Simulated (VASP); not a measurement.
Wanted: the native input for a VASP 6.6.1 run.

| Quantity | Value |
| --- | --- |
| Task | single point |
| Functional | r2SCAN |
| Potentials or basis | VASP PAW PBE potentials, release 64 (Ga_d, As) |
| Cutoff | 520 eV |
| k mesh | 8 × 8 × 8 |
| Occupations | fermi-dirac, width 0.02 eV |
| Spin | no spin polarisation |
| Dipole correction | no |
| Further INCAR settings | ALGO = Normal; EDIFF = 1e-07; NBANDS = 16 |

GaAs:

```
CELL_PARAMETERS angstrom
-0.07944 2.83864 2.83864
2.83864 -0.07944 2.83864
2.83864 2.83864 -0.07944
ATOMIC_POSITIONS crystal
Ga 0.99829 0.99829 0.99829
As 0.25171 0.25171 0.25171
```

This cell differs from its parent crystal: epitaxial 111 strain +3.0%.

The input as run:

POSCAR

```
GaAs
1.0
   -0.0794366462      2.8386410021      2.8386410021
    2.8386410021     -0.0794366462      2.8386410021
    2.8386410021      2.8386410021     -0.0794366462
Ga As
1 1
Direct
   -0.0017110501     -0.0017110501     -0.0017110501
    0.2517110501      0.2517110501      0.2517110501
```

INCAR.step1

```
PREC     = Accurate       # precision mode
ENCUT    = 520            # plane-wave cutoff, eV
ISMEAR   = -1             # smearing method
SIGMA    = 0.02           # smearing width, eV
LREAL    = False          # projectors in reciprocal space
LASPH    = True           # aspherical terms in the spheres
NELM     = 80             # most SCF steps
NBANDS   = 16             # bands
GGA      = PE             # functional
ALGO     = Normal         # electronic algorithm
EDIFF    = 1E-4           # SCF threshold, eV
LWAVE    = True           # write WAVECAR
LCHARG   = False          # write CHGCAR
```

INCAR.step2

```
PREC     = Accurate       # precision mode
ENCUT    = 520            # plane-wave cutoff, eV
EDIFF    = 1E-7           # SCF threshold, eV
ISMEAR   = -1             # smearing method
SIGMA    = 0.02           # smearing width, eV
LREAL    = False          # projectors in reciprocal space
LASPH    = True           # aspherical terms in the spheres
NELM     = 80             # most SCF steps
ALGO     = Normal         # electronic algorithm
ISIF     = 2              # what is computed and relaxed
LWAVE    = False          # write WAVECAR
LCHARG   = False          # write CHGCAR
METAGGA  = R2SCAN         # meta-GGA
LMIXTAU  = True         
NBANDS   = 16             # bands
ISTART   = 1
```

KPOINTS

```
Automatic mesh
0
Gamma
  8 8 8
```

Potentials or basis: VASP PAW PBE potentials, release 64 (Ga_d, As).

Run with:

```sh
$ cat potpaw_PBE.64/Ga_d/POTCAR potpaw_PBE.64/As/POTCAR > POTCAR
$ cp INCAR.step1 INCAR
$ mpirun -np 1 vasp_std > vasp.out
$ cp INCAR.step2 INCAR
$ mpirun -np 1 vasp_std > vasp.out
```

Results of the run:

```json
{
  "Pressure": "-2.9 GPa",
  "Band gap on the k mesh": "0.42 eV"
}
```

Caveat: the cell differs from its parent crystal (epitaxial 111 strain +3.0%); semilocal functionals underestimate gaps, and a narrow one can read as zero; the PAW data sets were made with another functional, which shifts forces and pressure a little.

Wall time 2.4 min on 1 thread of Intel(R) Xeon(R) Platinum 8375C CPU @ 2.90GHz (Ice Lake) (shared host), peak memory 0.2 GiB.
